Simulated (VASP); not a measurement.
# YSi2 (P6/mmm) in VASP: single point with LDA

Aim: the single point of YSi2 with LDA.

All numbers are computed with VASP 6.6.1; they aren't measurements. Logs are shortened: lines on timing, memory, paths and dates and some standing lists are left out, and cuts for length are marked.

## (1) The cell of the first run

It takes space group P6/mmm (No. 191, hexagonal). The conventional cell has a = 4.035 Å, b = 4.035 Å, c = 3.860 Å, α = 90.00°, β = 90.00°, γ = 120.00°. Within 4.1 Å of Y (site symmetry 6/mmm) lie 12 Si at 3.03 Å and 8 Y at 3.86 to 4.03 Å. Within 3.1 Å of Si (site symmetry -6m2) lie 3 Si at 2.33 Å and 6 Y at 3.03 Å.

## (2) Single point, LDA

Contents of INCAR:

```
SYSTEM = YSi2
PREC = Accurate
ENCUT = 500
EDIFF = 1E-6
ISMEAR = 0
SIGMA = 0.1
LREAL = .False.
LASPH = .True.
NELM = 120
ALGO = Normal
ISIF = 2
LWAVE = .False.
LCHARG = .False.
NBANDS = 16
GGA_COMPAT = .False.
```

Contents of KPOINTS:

```
Automatic mesh
0
Gamma
  12 12 10
  0 0 0
```

Contents of POSCAR:

```
YSi2
1.0
    4.0346951886      0.0000000000      0.0000000000
   -2.0173475943      3.4941485298      0.0000000000
    0.0000000000      0.0000000000      3.8599566872
Y Si
1 2
Direct
    0.0000000000      0.0000000000      0.0000000000
    0.3333333333      0.6666666667      0.5000000000
    0.6666666667      0.3333333333      0.5000000000
```

Potentials or basis: VASP PAW LDA potentials, release 64 (Y_sv, Si).

Command:

```bash
$ cat potpaw_LDA.64/Y_sv/POTCAR potpaw_LDA.64/Si/POTCAR > POTCAR
$ mpirun -np 1 vasp_std > vasp.out
```

OUTCAR:

```text
SYSTEM = YSi2
   PREC = Accurate
   ENCUT = 500
   EDIFF = 1E-6
   ISMEAR = 0
   LREAL = .False.
   LASPH = .True.
   NELM = 120
   ISIF = 2

 ion  position               nearest neighbor table
   1  0.000  0.000  0.000-   2 3.03   3 3.03   2 3.03   3 3.03   2 3.03   2 3.03   3 3.03   3 3.03
                             3 3.03   3 3.03   2 3.03   2 3.03
   2  0.333  0.667  0.500-   3 2.33   3 2.33   3 2.33   1 3.03   1 3.03   1 3.03   1 3.03   1 3.03
                             1 3.03
   3  0.667  0.333  0.500-   2 2.33   2 2.33   2 2.33   1 3.03   1 3.03   1 3.03   1 3.03   1 3.03
                             1 3.03

  LATTYP: Found a hexagonal cell.
 ALAT       =     4.0346951886
 C/A-ratio  =     0.9566910279

  Lattice vectors:

 A1 = (   4.0346951886,   0.0000000000,   0.0000000000)
 A2 = (  -2.0173475943,   3.4941485298,   0.0000000000)
 A3 = (   0.0000000000,   0.0000000000,   3.8599566872)

Analysis of symmetry for initial positions (statically):
=====================================================================
 Subroutine PRICEL returns:
 Original cell was already a primitive cell.

 Routine SETGRP: Setting up the symmetry group for a
 hexagonal supercell.

 Subroutine GETGRP returns: Found 24 space group operations
 (whereof 24 operations were pure point group operations)
 out of a pool of 24 trial point group operations.

The static configuration has the point symmetry D_6h.

Analysis of symmetry for dynamics (positions and initial velocities):
=====================================================================
 Subroutine PRICEL returns:
 Original cell was already a primitive cell.

 Routine SETGRP: Setting up the symmetry group for a
 hexagonal supercell.

 Subroutine GETGRP returns: Found 24 space group operations
 (whereof 24 operations were pure point group operations)
 out of a pool of 24 trial point group operations.

The dynamic configuration has the point symmetry D_6h.

 Subroutine INISYM returns: Found 24 space group operations
 (whereof 24 operations are pure point group operations),
 and found     1 'primitive' translations

----------------------------------------------------------------------------------------

                                     Primitive cell

  volume of cell :      54.4170

  direct lattice vectors                    reciprocal lattice vectors
     4.034695189  0.000000000  0.000000000     0.247850198  0.143096378  0.000000000
    -2.017347594  3.494148530  0.000000000     0.000000000  0.286192757  0.000000000
     0.000000000  0.000000000  3.859956687     0.000000000  0.000000000  0.259070265

  length of vectors
     4.034695189  4.034695189  3.859956687     0.286192757  0.286192757  0.259070265

  position of ions in fractional coordinates (direct lattice)
     0.000000000  0.000000000  0.000000000
     0.333333333  0.666666667  0.500000000
     0.666666667  0.333333333  0.500000000

  ion indices of the primitive-cell ions
   primitive index   ion index
                 1           1
                 2           2
                 3           3

----------------------------------------------------------------------------------------

 KPOINTS: Automatic mesh

Automatic generation of k-mesh.
 Grid dimensions read from file:
 generate k-points for:   12   12   10

 Generating k-lattice:

  Cartesian coordinates                     Fractional coordinates (reciprocal lattice)
     0.020654183  0.011924698  0.000000000     0.083333333  0.000000000  0.000000000
     0.000000000  0.023849396  0.000000000     0.000000000  0.083333333  0.000000000
     0.000000000  0.000000000  0.025907026     0.000000000  0.000000000  0.100000000

  Length of vectors
     0.023849396  0.023849396  0.025907026

  Shift w.r.t. Gamma in fractional coordinates (k-lattice)
     0.000000000  0.000000000  0.000000000

 Subroutine IBZKPT returns following result:
 ===========================================

 Found    114 irreducible k-points:

 Following reciprocal coordinates:
            Coordinates               Weight
  0.000000  0.000000  0.000000      1.000000
  0.083333 -0.000000  0.000000      6.000000
  0.166667 -0.000000  0.000000      6.000000
  0.250000  0.000000  0.000000      6.000000
  0.333333  0.000000  0.000000      6.000000
  0.416667  0.000000  0.000000      6.000000
[... 16 lines left out ...]
  0.250000  0.000000  0.100000     12.000000
  0.333333  0.000000  0.100000     12.000000
 [... further k-points ...]
   k-points           NKPTS =    114   k-points in BZ     NKDIM =    114   number of bands    NBANDS=     16
   number of dos      NEDOS =    301   number of ions     NIONS =      3
   total plane-waves  NPLWV =  25200
   dimension x,y,z NGX =    30 NGY =   30 NGZ =   28
   dimension x,y,z NGXF=    60 NGYF=   60 NGZF=   56
   ions per type =               1   2
   NGX,Y,Z   is equivalent  to a cutoff of  12.36, 12.36, 12.06 a.u.
   NGXF,Y,Z  is equivalent  to a cutoff of  24.72, 24.72, 24.12 a.u.
 SYSTEM =  YSi2
   PREC   = accura    normal or accurate (medium, high low for compatibility)
   ISTART =      0    job   : 0-new  1-cont  2-samecut
   ICHARG =      2    charge: 1-file 2-atom 10-const
   ISPIN  =      1    spin polarized calculation?
   LNONCOLLINEAR =      F non collinear calculations
   LSORBIT =      F    spin-orbit coupling
   LASPH  =      T    aspherical Exc in radial PAW
   ENCUT  =  500.0 eV  36.75 Ry    6.06 a.u.   7.36  7.36  7.04*2*pi/ulx,y,z
   NELM   =    120;   NELMIN=  2; NELMDL= -5     # of ELM steps
   EDIFF  = 0.1E-05   stopping-criterion for ELM
   LREAL  =      F    real-space projection
   EDIFFG = 0.1E-04   stopping-criterion for IOM
   NSW    =      0    number of steps for IOM
   IBRION =     -1    ionic relax: 0-MD 1-quasi-New 2-CG
   NFREE  =      0    steps in history (QN), initial steepest desc. (CG)
   ISIF   =      2    stress and relaxation
   ISYM   =      2    0-nonsym 1-usesym 2-fastsym
   POTIM  = 0.5000    time-step for ionic-motion
   TEBEG  =    0.0;   TEEND  =   0.0 temperature during run
   PSTRESS=    0.0 pullay stress
   NELECT =      19.0000    total number of electrons
   NUPDOWN=      -1.0000    fix difference up-down
   EMIN   =  10.00;   EMAX   =-10.00  energy-range for DOS
   EFERMI =   0.00;   METHOD = LEGACY
   ISMEAR =     0;   SIGMA  =   0.10  broadening in eV -4-tet -1-fermi 0-gaus
   EFERMI_NEDOS =   21; number of points for ismear=-14 and -15
   IALGO  =     38    algorithm
   IMIX   =      4    mixing-type and parameters
     AMIX     =   0.40;   BMIX     =  1.00
     AMIX_MAG =   1.60;   BMIX_MAG =  1.00
  volume/ion in A,a.u.               =      18.14       122.41
  Fermi-wavevector in a.u.,A,eV,Ry     =   1.152784  2.178445 18.080924  1.328910
  Thomas-Fermi vector in A             =   2.289432
   LORBIT       =      0    0 simple, 1 ext, 2 COOP (PROOUT), +10 PAW based schemes
   GGA     = CA    functional components
   LHFCALC =     F    Hartree Fock is set to
   AEXX    =    0.0000 exact exchange contribution
   IVDW    =     0    specifies the selected vdW correction
   LEPSILON=     F    determine dielectric tensor
   LRPA    =     F    only Hartree local field effects (RPA)
 non-spin polarized calculation
 Gauss-broadening in eV      SIGMA  =   0.10
  energy-cutoff  :      500.00
  volume of cell :       54.42
 maximum number of plane-waves:      1406
 NGX is ok and might be reduce to    30

 number of electron      18.9999998 magnetization

 Free energy of the ion-electron system (eV)
  ---------------------------------------------------
  ext. energy  EPLUGINS =         0.00000000
  ---------------------------------------------------
  free energy    TOTEN  =       -20.75255298 eV

  energy without entropy =      -20.74335626  energy(sigma->0) =      -20.74795462

 E-fermi :   7.4102     XC(G=0): -10.9413

 val. band max:        7.4068319804   @ k =   0.0833  -0.0000   0.5000
 cond. band min:       7.4216258743   @ k =   0.1667   0.1667   0.5000
 fundamental gap:      0.0147938939
 Fermi energy:         7.4101913123

 k-point     1 :       0.0000    0.0000    0.0000
  band No.  band energies     occupation
      1     -34.8140      2.00000
      2     -14.9631      2.00000
      3     -14.9550      2.00000
      4     -14.9550      2.00000
      5      -4.8636      2.00000
      6       3.8539      2.00000
[... 8 lines left out ...]
     15      11.3918      0.00000
     16      11.3934      0.00000

 k-point     2 :       0.0833   -0.0000    0.0000
  band No.  band energies     occupation
      1     -34.8133      2.00000
      2     -14.9695      2.00000
      3     -14.9611      2.00000
      4     -14.9581      2.00000
      5      -4.7720      2.00000
      6       3.2620      2.00000
[... 8 lines left out ...]
     15      11.3654      0.00000
     16      11.5630      0.00000

 k-point     3 :       0.1667   -0.0000    0.0000
  band No.  band energies     occupation
      1     -34.8111      2.00000
      2     -15.0088      2.00000
      3     -14.9665      2.00000
      4     -14.9556      2.00000
      5      -4.5027      2.00000
      6       2.2025      2.00000
[... 8 lines left out ...]
     15      11.1982      0.00000
     16      12.0514      0.00000

 k-point     4 :       0.2500    0.0000    0.0000
  band No.  band energies     occupation
      1     -34.8082      2.00000
      2     -15.0616      2.00000
      3     -14.9780      2.00000
      4     -14.9480      2.00000
      5      -4.0705      2.00000
      6       1.1106      2.00000
[... 8 lines left out ...]
     15      10.9816      0.00000
     16      12.4620      0.00000

 k-point     5 :       0.3333    0.0000    0.0000
  band No.  band energies     occupation
      1     -34.8052      2.00000
      2     -15.1132      2.00000
      3     -14.9894      2.00000
      4     -14.9405      2.00000
      5      -3.4987      2.00000
      6       0.0696      2.00000
[... 8 lines left out ...]
     15      11.9728      0.00000
     16      12.9948      0.00000

 k-point     6 :       0.4167    0.0000    0.0000
  band No.  band energies     occupation
      1     -34.8031      2.00000
      2     -15.1504      2.00000
      3     -14.9977      2.00000
      4     -14.9350      2.00000
      5      -2.8307      2.00000
      6      -0.8760      2.00000
[... 8 lines left out ...]
     15      11.9008      0.00000
     16      13.7766      0.00000
[... 267 lines left out ...]
 k-point    21 :       0.0833   -0.0000    0.1000
  band No.  band energies     occupation
      1     -34.8122      2.00000
      2     -14.9862      2.00000
      3     -14.9665      2.00000
      4     -14.9558      2.00000
      5      -4.6811      2.00000
      6       3.3237      2.00000
[... 8 lines left out ...]
     15      10.7693      0.00000
     16      11.0788      0.00000

 k-point    22 :       0.1667   -0.0000    0.1000
  band No.  band energies     occupation
      1     -34.8101      2.00000
      2     -15.0069      2.00000
      3     -14.9782      2.00000
      4     -14.9642      2.00000
      5      -4.4206      2.00000
      6       2.2519      2.00000
[... 8 lines left out ...]
     15      10.8677      0.00000
     16      11.5949      0.00000

 k-point    23 :       0.2500    0.0000    0.1000
  band No.  band energies     occupation
      1     -34.8071      2.00000
      2     -15.0583      2.00000
      3     -14.9755      2.00000
      4     -14.9702      2.00000
      5      -4.0025      2.00000
      6       1.1505      2.00000
[... 8 lines left out ...]
     15      11.2432      0.00000
     16      12.3789      0.00000

 k-point    24 :       0.3333    0.0000    0.1000
  band No.  band energies     occupation
      1     -34.8042      2.00000
      2     -15.1090      2.00000
      3     -14.9869      2.00000
      4     -14.9618      2.00000
      5      -3.4500      2.00000
      6       0.1085      2.00000
[... 8 lines left out ...]
     15      11.9811      0.00000
     16      12.6202      0.00000

 [... further k-points ...]

------------------------ aborting loop because EDIFF is reached ----------------------------------------

  FORCE on cell =-STRESS in cart. coord.  units (eV):
  Direction    XX          YY          ZZ          XY          YZ          ZX
  --------------------------------------------------------------------------------------
  -------------------------------------------------------------------------------------
  Total       -0.0007903     -0.0007903      0.0067953      0.0000000     -0.0000000      0.0000000
  in kB       -0.0232690     -0.0232690      0.2000713      0.0000000     -0.0000000      0.0000000
  external PRESSURE =       0.0511778 kB  Pullay stress =       0.0000000 kB

 VOLUME and BASIS-vectors are now :
 -----------------------------------------------------------------------------
  energy-cutoff  :      500.00
  volume of cell :       54.42
      direct lattice vectors                 reciprocal lattice vectors
     4.034695189  0.000000000  0.000000000     0.247850198  0.143096378  0.000000000
    -2.017347594  3.494148530  0.000000000     0.000000000  0.286192757  0.000000000
     0.000000000  0.000000000  3.859956687     0.000000000  0.000000000  0.259070265

 POSITION                                       TOTAL-FORCE (eV/Angst)
 -----------------------------------------------------------------------------------
      0.00000      0.00000      0.00000         0.000000      0.000000      0.000000
     -0.00000      2.32943      1.92998         0.000000     -0.000000      0.000000
      2.01735      1.16472      1.92998        -0.000000      0.000000     -0.000000
 -----------------------------------------------------------------------------------
    total drift:                                0.000000     -0.000000      0.000000

  FREE ENERGIE OF THE ION-ELECTRON SYSTEM (eV)
  ---------------------------------------------------
  free  energy   TOTEN  =       -20.7525529816 eV

  energy  without entropy=      -20.7433562558  energy(sigma->0) =      -20.74795462
```

It took 2.1 min on 1 thread of Intel Xeon 8481C, shared host; peak memory 0.23 GiB.

What came out:

- Free energy: -20.7526 eV
- Pressure: 0.0 GPa
- Band gap on the k mesh: zero (an odd number of electrons rules out a gap without spin polarisation)

Levels at points of the mesh, in eV from the Fermi level:
```csv
k point,band 7,band 8,band 9,band 10,band 11,band 12
"(0.00, 0.00, 0.00)",-3.56,-1.98,-1.49,-1.18,1.09,1.09
"(0.50, 0.00, 0.00)",-3.95,-2.75,-2.34,1.14,1.62,2.88
"(0.00, 0.00, 0.50)",-2.53,-2.53,-1.29,-1.29,0.05,0.49
"(0.50, 0.00, 0.50)",-4.63,-3.49,-3.24,-0.21,3.64,3.66
```

Caveat: an odd number of electrons without spin polarisation forces a metal; a magnetic or distorted state may lie lower.
